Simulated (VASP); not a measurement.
Wanted: the native input for a VASP 6.6.1 run.

- Task: single point
- Functional: LDA
- Potentials or basis: VASP PAW LDA potentials, release 64 (Ag)
- Cutoff: 500 eV
- k mesh: 22 × 22 × 22
- Occupations: gaussian, width 0.15 eV
- Spin: no spin polarisation
- Dipole correction: no
- Further INCAR settings: ALGO = Normal; EDIFF = 1e-06; NBANDS = 12

The structure of Ag lies in POSCAR:

```
Ag
1.0
    0.0000000000      2.0431000000      2.0431000000
    2.0431000000      0.0000000000      2.0431000000
    2.0431000000      2.0431000000      0.0000000000
Ag
1
Direct
    0.0000000000      0.0000000000      0.0000000000
```

One way to write it, as run:

INCAR

```
SYSTEM = Ag
ALGO = Normal
EDIFF = 1E-6
ENCUT = 500
GGA_COMPAT = .False.
ISIF = 2
ISMEAR = 0
LASPH = .True.
LCHARG = .False.
LREAL = .False.
LWAVE = .False.
NBANDS = 12
NELM = 120
PREC = Accurate
SIGMA = 0.15
```

KPOINTS

```
k-points
0
Gamma
  22 22 22
  0 0 0
```

Potentials or basis: VASP PAW LDA potentials, release 64 (Ag).

Run with:

```bash
$ cat potpaw_LDA.64/Ag/POTCAR > POTCAR
$ mpirun -np 1 vasp_std > vasp.out
```

Results of the run:

```json
{
  "Pressure": "-7.1 GPa",
  "Band gap on the k mesh": "zero (an odd number of electrons rules out a gap without spin polarisation)"
}
```

Caveat: the cell stands under tension.

Run time: 40 s on 1 thread of Intel(R) Xeon(R) Processor (Emerald Rapids) (shared host), peak memory 0.18 GiB.
